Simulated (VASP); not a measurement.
Here is a VASP 6.6.1 calculation.

INCAR

```
PREC     = Accurate       # precision mode
ENCUT    = 400            # plane-wave cutoff, eV
EDIFF    = 1E-6           # SCF threshold, eV
ISMEAR   = 0              # smearing method
SIGMA    = 0.1            # smearing width, eV
LREAL    = F              # projectors in reciprocal space
LASPH    = T              # aspherical terms in the spheres
NELM     = 120            # most SCF steps
ALGO     = Normal         # electronic algorithm
ISIF     = 2              # what is computed and relaxed
LWAVE    = F              # write WAVECAR
LCHARG   = F              # write CHGCAR
LDIPOL   = T            
IDIPOL   = 3            
DIPOL    = 0.5 0.5 0.507
GGA      = PE             # functional
IVDW     = 12             # dispersion correction
NBANDS   = 16             # bands
GGA_COMPAT= F            
NELMDL   = -8
```

KPOINTS

```
Automatic mesh
0
Gamma
  12 12 1
```

Contents of POSCAR:

```
Al4Si
1.0
    2.8162173067      0.0000000000      0.0000000000
   -1.4081086533      2.4389157302      0.0000000000
    0.0000000000      0.0000000000     25.8982954061
Al Si
4 1
Direct
    0.6666666667      0.3333333333      0.3282069289
    0.3333333333      0.6666666667      0.4169939231
    0.0000000000      0.0000000000      0.5056413214
    0.6666666667      0.3333333333      0.5939004434
    0.6666666667      0.3333333333      0.6918919064
```

Potentials or basis: VASP PAW PBE potentials, release 64 (Al, Si).

Command:

```console
$ cat potpaw_PBE.64/Al/POTCAR potpaw_PBE.64/Si/POTCAR > POTCAR
$ mpirun -np 1 vasp_std > vasp.out
```

(1) Estimate the largest force.

(2) Predict the band gap on the k mesh.

(3) Predict the dispersion energy per atom.

Results:

(1) 0.041 eV/Å.

(2) zero (bands 8 and 9 overlap by 3.73 eV).

(3) -0.285 eV.

Time and hardware: the PBE+D3(BJ) single point behind this (5 atoms in its input) took 78 s of wall time on one MPI rank of Intel Xeon 6975P-C. The host was shared with other jobs, which can slow a run.
